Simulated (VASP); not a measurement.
# SrTeO (I4mm) in VASP: electric field gradients with LDA

Aim: the electric field gradients of SrTeO with LDA.

Program: VASP 6.6.1. These are calculated values, not measurements. Logs are shortened: lines on timing, memory, paths and dates and some standing lists are left out, and cuts for length are marked.

## (1) The cell of the first run

Symmetry: I4mm, No. 107, tetragonal system. Conventional cell: a = 4.627 Å, b = 4.627 Å, c = 9.103 Å, α = 90.00°, β = 90.00°, γ = 90.00°. Sr (site symmetry 4mm) has 1 O at 2.14 Å within 2.8 Å. Within 2.6 Å of Te (site symmetry 4mm) lie 1 O at 1.95 Å. O (site symmetry 4mm) has 1 Te at 1.95 Å and 1 Sr at 2.14 Å within 2.6 Å.

## (2) Electric field gradients, LDA

INCAR reads:

```
PREC = Accurate
ENCUT = 520
EDIFF = 1E-8
ISMEAR = 0
SIGMA = 0.01
LREAL = False
LASPH = True
NELM = 100
ALGO = Normal
ISIF = 2
LWAVE = False
LCHARG = False
LEFG = True
NBANDS = 18
```

KPOINTS reads:

```
regular mesh
0
Gamma
  8 8 8
```

POSCAR reads:

```
SrTeO
1.0
   -2.3136404975      2.3136404975      4.5515286091
    2.3136404975     -2.3136404975      4.5515286091
    2.3136404975      2.3136404975     -4.5515286091
Sr Te O
1 1 1
Direct
   -0.1053710431     -0.1053710431      0.0000000000
    0.4458130319      0.4458130319      0.0000000000
    0.6595580113      0.6595580113      0.0000000000
```

Potentials or basis: VASP PAW LDA potentials, release 64 (Sr_sv, Te, O).

Launch:

```sh
> cat potpaw_LDA.64/Sr_sv/POTCAR potpaw_LDA.64/Te/POTCAR potpaw_LDA.64/O/POTCAR > POTCAR
> mpirun -np 1 vasp_std > vasp.out
```

OUTCAR:

```text
PREC = Accurate
   ENCUT = 520
   EDIFF = 1E-8
   ISMEAR = 0
   LREAL = False
   LASPH = True
   NELM = 100
   ISIF = 2

 ion  position               nearest neighbor table
   1  0.895  0.895  0.000-   3 2.14   2 3.30   2 3.30   2 3.30   2 3.30   2 4.09
   2  0.446  0.446  0.000-   3 1.95   1 3.30   1 3.30   1 3.30   1 3.30   1 4.09
   3  0.660  0.660  0.000-   2 1.95   1 2.14

  LATTYP: Found a body centered tetragonal cell.
 ALAT       =     4.6272809950
 C/A-ratio  =     1.9672583593

  Lattice vectors:

 A1 = (  -2.3136404975,   2.3136404975,   4.5515286091)
 A2 = (   2.3136404975,  -2.3136404975,   4.5515286091)
 A3 = (   2.3136404975,   2.3136404975,  -4.5515286091)

Analysis of symmetry for initial positions (statically):
=====================================================================
 Subroutine PRICEL returns:
 Original cell was already a primitive cell.

 Routine SETGRP: Setting up the symmetry group for a
 body centered tetragonal supercell.

 Subroutine GETGRP returns: Found  8 space group operations
 (whereof  8 operations were pure point group operations)
 out of a pool of 16 trial point group operations.

The static configuration has the point symmetry C_4v.

Analysis of symmetry for dynamics (positions and initial velocities):
=====================================================================
 Subroutine PRICEL returns:
 Original cell was already a primitive cell.

 Routine SETGRP: Setting up the symmetry group for a
 body centered tetragonal supercell.

 Subroutine GETGRP returns: Found  8 space group operations
 (whereof  8 operations were pure point group operations)
 out of a pool of 16 trial point group operations.

The dynamic configuration has the point symmetry C_4v.

 Subroutine INISYM returns: Found  8 space group operations
 (whereof  8 operations are pure point group operations),
 and found     1 'primitive' translations

----------------------------------------------------------------------------------------

                                     Primitive cell

  volume of cell :      97.4561

  direct lattice vectors                    reciprocal lattice vectors
    -2.313640497  2.313640497  4.551528609     0.000000000  0.216109634  0.109853204
     2.313640497 -2.313640497  4.551528609     0.216109634  0.000000000  0.109853204
     2.313640497  2.313640497 -4.551528609     0.216109634  0.216109634  0.000000000

  length of vectors
     5.605557723  5.605557723  5.605557723     0.242427515  0.242427515  0.305625175

  position of ions in fractional coordinates (direct lattice)
     0.894628957  0.894628957  0.000000000
     0.445813032  0.445813032  0.000000000
     0.659558011  0.659558011  0.000000000

  ion indices of the primitive-cell ions
   primitive index   ion index
                 1           1
                 2           2
                 3           3

----------------------------------------------------------------------------------------

 KPOINTS: regular mesh

Automatic generation of k-mesh.
 Grid dimensions read from file:
 generate k-points for:    8    8    8

 Generating k-lattice:

  Cartesian coordinates                     Fractional coordinates (reciprocal lattice)
     0.000000000  0.027013704  0.013731650     0.125000000 -0.000000000  0.000000000
     0.027013704  0.000000000  0.013731650    -0.000000000  0.125000000  0.000000000
     0.027013704  0.027013704  0.000000000     0.000000000  0.000000000  0.125000000

  Length of vectors
     0.030303439  0.030303439  0.038203147

  Shift w.r.t. Gamma in fractional coordinates (k-lattice)
     0.000000000  0.000000000  0.000000000

 Subroutine IBZKPT returns following result:
 ===========================================

 Found     59 irreducible k-points:

 Following reciprocal coordinates:
            Coordinates               Weight
  0.000000  0.000000  0.000000      1.000000
  0.125000  0.000000  0.000000      8.000000
  0.250000  0.000000  0.000000      8.000000
  0.375000  0.000000 -0.000000      8.000000
  0.500000  0.000000  0.000000      4.000000
  0.125000  0.125000  0.000000      8.000000
[... 16 lines left out ...]
  0.250000  0.125000  0.125000     16.000000
  0.375000  0.125000  0.125000      8.000000
 [... further k-points ...]
   k-points           NKPTS =     59   k-points in BZ     NKDIM =     59   number of bands    NBANDS=     18
   number of dos      NEDOS =    301   number of ions     NIONS =      3
   total plane-waves  NPLWV =  74088
   dimension x,y,z NGX =    42 NGY =   42 NGZ =   42
   dimension x,y,z NGXF=    84 NGYF=   84 NGZF=   84
   ions per type =               1   1   1
   NGX,Y,Z   is equivalent  to a cutoff of  12.46, 12.46, 12.46 a.u.
   NGXF,Y,Z  is equivalent  to a cutoff of  24.91, 24.91, 24.91 a.u.
 SYSTEM =  unknown system
   PREC   = accura    normal or accurate (medium, high low for compatibility)
   ISTART =      0    job   : 0-new  1-cont  2-samecut
   ICHARG =      2    charge: 1-file 2-atom 10-const
   ISPIN  =      1    spin polarized calculation?
   LNONCOLLINEAR =      F non collinear calculations
   LSORBIT =      F    spin-orbit coupling
   LASPH  =      T    aspherical Exc in radial PAW
   ENCUT  =  520.0 eV  38.22 Ry    6.18 a.u.  10.42 10.42 10.42*2*pi/ulx,y,z
   NELM   =    100;   NELMIN=  2; NELMDL= -5     # of ELM steps
   EDIFF  = 0.1E-07   stopping-criterion for ELM
   LREAL  =      F    real-space projection
   EDIFFG = 0.1E-06   stopping-criterion for IOM
   NSW    =      0    number of steps for IOM
   IBRION =     -1    ionic relax: 0-MD 1-quasi-New 2-CG
   NFREE  =      0    steps in history (QN), initial steepest desc. (CG)
   ISIF   =      2    stress and relaxation
   ISYM   =      2    0-nonsym 1-usesym 2-fastsym
   POTIM  = 0.5000    time-step for ionic-motion
   TEBEG  =    0.0;   TEEND  =   0.0 temperature during run
   PSTRESS=    0.0 pullay stress
   NELECT =      22.0000    total number of electrons
   NUPDOWN=      -1.0000    fix difference up-down
   EMIN   =  10.00;   EMAX   =-10.00  energy-range for DOS
   EFERMI =   0.00;   METHOD = LEGACY
   ISMEAR =     0;   SIGMA  =   0.01  broadening in eV -4-tet -1-fermi 0-gaus
   EFERMI_NEDOS =   21; number of points for ismear=-14 and -15
   IALGO  =     38    algorithm
   IMIX   =      4    mixing-type and parameters
     AMIX     =   0.40;   BMIX     =  1.00
     AMIX_MAG =   1.60;   BMIX_MAG =  1.00
  volume/ion in A,a.u.               =      32.49       219.22
  Fermi-wavevector in a.u.,A,eV,Ry     =   0.996811  1.883699 13.519180  0.993632
  Thomas-Fermi vector in A             =   2.128924
   LORBIT       =      0    0 simple, 1 ext, 2 COOP (PROOUT), +10 PAW based schemes
   GGA     = CA    functional components
   LHFCALC =     F    Hartree Fock is set to
   AEXX    =    0.0000 exact exchange contribution
   IVDW    =     0    specifies the selected vdW correction
   LEPSILON=     F    determine dielectric tensor
   LRPA    =     F    only Hartree local field effects (RPA)
 non-spin polarized calculation
 Gauss-broadening in eV      SIGMA  =   0.01
  energy-cutoff  :      520.00
  volume of cell :       97.46
 maximum number of plane-waves:      2641
 NGX is ok and might be reduce to    42
   NGX = 21   NGY = 21   NGZ = 21

 number of electron      22.0000003 magnetization

 Free energy of the ion-electron system (eV)
  ---------------------------------------------------
  ext. energy  EPLUGINS =         0.00000000
  ---------------------------------------------------
  free energy    TOTEN  =       -15.30553268 eV

  energy without entropy =      -15.30553268  energy(sigma->0) =      -15.30553268

 E-fermi :   1.8037     XC(G=0):  -8.0755

 val. band max:        1.7446121209   @ k =   0.5000   0.5000   0.5000
 cond. band min:       2.6631132549   @ k =  -0.3750  -0.3750   0.3750
 fundamental gap:      0.9185011340
 Fermi energy:         1.8037431979

 k-point     1 :       0.0000    0.0000    0.0000
  band No.  band energies     occupation
      1     -32.4678      2.00000
      2     -16.5080      2.00000
      3     -14.6199      2.00000
      4     -14.6199      2.00000
      5     -14.1581      2.00000
      6      -8.2890      2.00000
[... 10 lines left out ...]
     17       7.2040      0.00000
     18       7.2040      0.00000
[... 466 lines left out ...]
      2     -16.5545      2.00000
      3     -14.7074      2.00000
      4     -14.6441      2.00000
      5     -14.0303      2.00000
      6      -8.1216      2.00000
[... 10 lines left out ...]
     17       7.7656      0.00000
     18       8.2821      0.00000

 [... further k-points ...]

------------------------ aborting loop because EDIFF is reached ----------------------------------------

  FORCE on cell =-STRESS in cart. coord.  units (eV):
  Direction    XX          YY          ZZ          XY          YZ          ZX
  --------------------------------------------------------------------------------------
  -------------------------------------------------------------------------------------
  Total        0.0439119      0.0439119      0.4491568      0.0000000      0.0000000      0.0000000
  in kB        0.7219111      0.7219111      7.3841336      0.0000000      0.0000000      0.0000000
  external PRESSURE =       2.9426519 kB  Pullay stress =       0.0000000 kB

 VOLUME and BASIS-vectors are now :
 -----------------------------------------------------------------------------
  energy-cutoff  :      520.00
  volume of cell :       97.46
      direct lattice vectors                 reciprocal lattice vectors
    -2.313640497  2.313640497  4.551528609     0.000000000  0.216109634  0.109853204
     2.313640497 -2.313640497  4.551528609     0.216109634  0.000000000  0.109853204
     2.313640497  2.313640497 -4.551528609     0.216109634  0.216109634  0.000000000

 POSITION                                       TOTAL-FORCE (eV/Angst)
 -----------------------------------------------------------------------------------
      0.00000      0.00000      8.14386        -0.000000     -0.000000      0.146087
      0.00000      0.00000      4.05826         0.000000      0.000000     -0.067998
      0.00000      0.00000      6.00399         0.000000      0.000000     -0.078088
 -----------------------------------------------------------------------------------
    total drift:                                0.000001      0.000001      0.000109

  FREE ENERGIE OF THE ION-ELECTRON SYSTEM (eV)
  ---------------------------------------------------
  free  energy   TOTEN  =       -15.3055326776 eV

  energy  without entropy=      -15.3055326776  energy(sigma->0) =      -15.30553268

 Electric field gradients (V/A^2)
---------------------------------------------------------------------
 ion       V_xx      V_yy      V_zz      V_xy      V_xz      V_yz
---------------------------------------------------------------------
   1       3.862     3.862    -7.724    -0.000     0.000     0.000
   2    -465.419  -465.419   930.838    -0.000    -0.000    -0.000
   3     -75.792   -75.792   151.585    -0.001    -0.001    -0.001
---------------------------------------------------------------------

 Electric field gradients after diagonalization (V/A^2)
 (convention: |V_zz| > |V_xx| > |V_yy|)
----------------------------------------------------------------------
 ion       V_xx      V_yy      V_zz     asymmetry (V_yy - V_xx)/ V_zz
----------------------------------------------------------------------
   1       3.862     3.862    -7.724       0.000
   2    -465.419  -465.419   930.838       0.000
   3     -75.793   -75.792   151.585       0.000
----------------------------------------------------------------------

           NMR quadrupolar parameters

 Cq : quadrupolar parameter    Cq=e*Q*V_zz/h
 eta: asymmetry parameters     (V_yy - V_xx)/ V_zz
 Q  : nuclear electric quadrupole moment in mb (millibarn)
----------------------------------------------------------------------
 ion       Cq(MHz)       eta       Q (mb)
----------------------------------------------------------------------
   1      -0.019       0.000       1.000
   2       2.251       0.000       1.000
   3       0.367       0.000       1.000
----------------------------------------------------------------------
```

It took 2.5 min on 1 thread of Intel Xeon Platinum 8259CL at 2.50GHz (Skylake/Cascade Lake), shared host; peak memory 0.29 GiB.

Results:

* Free energy: -15.3055 eV
* Pressure: 0.3 GPa
* Largest force: 0.146 eV/Å
* Band gap on the k mesh: 0.92 eV (least direct gap 0.93 eV)
* Largest electric field gradient by atom: Sr -7.7; Te +930.8; O +151.6 V/Å²

Forces in eV/Å, atoms in the order of the input:
```
Sr   0.000  0.000  0.146
Te   0.000  0.000 -0.068
O    0.000  0.000 -0.078
```

Electric field gradients, principal values (V/Å²):
```tsv
atom	least	middle	greatest (by size)
1 Sr	3.862	3.862	-7.724
2 Te	-465.419	-465.419	930.838
3 O	-75.792	-75.793	151.585
```

Caveat: without QUAD_EFG the Cq values of the log hold for a quadrupole moment of 1 mb, not for the nuclei; spin-orbit coupling is left out, which moves the levels of the heavy elements.
